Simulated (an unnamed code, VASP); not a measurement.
## One calculation of CdI2, two programs

```
CELL_PARAMETERS angstrom
4.24400 0.00000 0.00000
-2.12200 3.67541 0.00000
0.00000 0.00000 6.85900
ATOMIC_POSITIONS crystal
Cd 0.00000 0.00000 0.00000
I 0.33333 0.66667 0.24920
I 0.67347 0.34694 0.75080
```

Alike in both runs: task single point; functional PBE; k mesh 6 × 6 × 4; no spin polarisation.

|  | VASP | unnamed code |
| --- | --- | --- |
| version | VASP 6.6.1 | unnamed code |
| potentials or method | VASP PAW PBE potentials, release 64 (Cd, I), cutoff 500 eV | plane waves, PAW |
| occupations | gaussian, width 0.01 eV | fixed |
| valence electrons in the cell | 26 | 54 |

The unnamed code gave:

| Property | Result |
| --- | --- |
| rms of the force components (eV/Å) | 0.066 |

**Question.** What did VASP give for the same quantities?

**Answer.** rms of the force components (eV/Å): 0.076.

Atom by atom the forces differ by 0.010 eV/Å (rms over components). VASP's potentials hold 26 valence electrons a cell and the unnamed code's 54, so a difference there can come from the potentials and not from the codes.

Spin-orbit coupling is off throughout.
